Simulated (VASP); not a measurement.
Cd3SnSe: single point with LDA

Cd3SnSe:

```xyz
5
Lattice="5.7634 0.0000 0.0000 0.0000 5.7634 0.0000 0.0000 0.0000 5.7634" Properties=species:S:1:pos:R:3 pbc="T T T"
Sn    0.0000    0.0000    0.0000
Se    2.8817    2.8817    2.8817
Cd    2.8817    2.8817    0.0000
Cd    2.8817    0.0000    2.8817
Cd    0.0000    2.8817    2.8817
```

```
Program                : VASP 6.6.1
Task                   : single point
Functional             : LDA
Potentials or basis    : VASP PAW LDA potentials, release 64 (Sn_d, Se, Cd)
Cutoff                 : 500 eV
k mesh                 : 4 × 4 × 4
Occupations            : gaussian, width 0.05 eV
Spin                   : no spin polarisation
Dipole correction      : no
Further INCAR settings : ALGO = Normal; EDIFF = 1e-06; NBANDS = 36
```

```yaml
Pressure: -5.6 GPa
Band_gap_on_the_k_mesh: zero (bands 28 and 29 overlap by 0.34 eV)
```

Levels at points of the mesh, in eV from the Fermi level:
```tsv
k point	band 26	band 27	band 28	band 29	band 30	band 31
(0.00, 0.00, 0.00)	-2.14	-1.33	-1.33	0.13	0.13	0.13
(0.50, 0.00, 0.00)	-2.95	-1.14	0.10	0.10	1.50	1.84
(0.50, 0.50, 0.00)	-1.82	-0.23	-0.23	0.59	0.99	2.32
(0.50, 0.50, 0.50)	-1.27	-1.27	-1.27	1.63	1.63	1.63
```

Run time: 73 s on 1 thread of Intel Xeon 8481C (shared host), peak memory 0.25 GiB.

Caveat: the cell stands under tension; semilocal functionals underestimate gaps, and a narrow one can read as zero; spin-orbit coupling is left out, which moves the levels of the heavy elements.
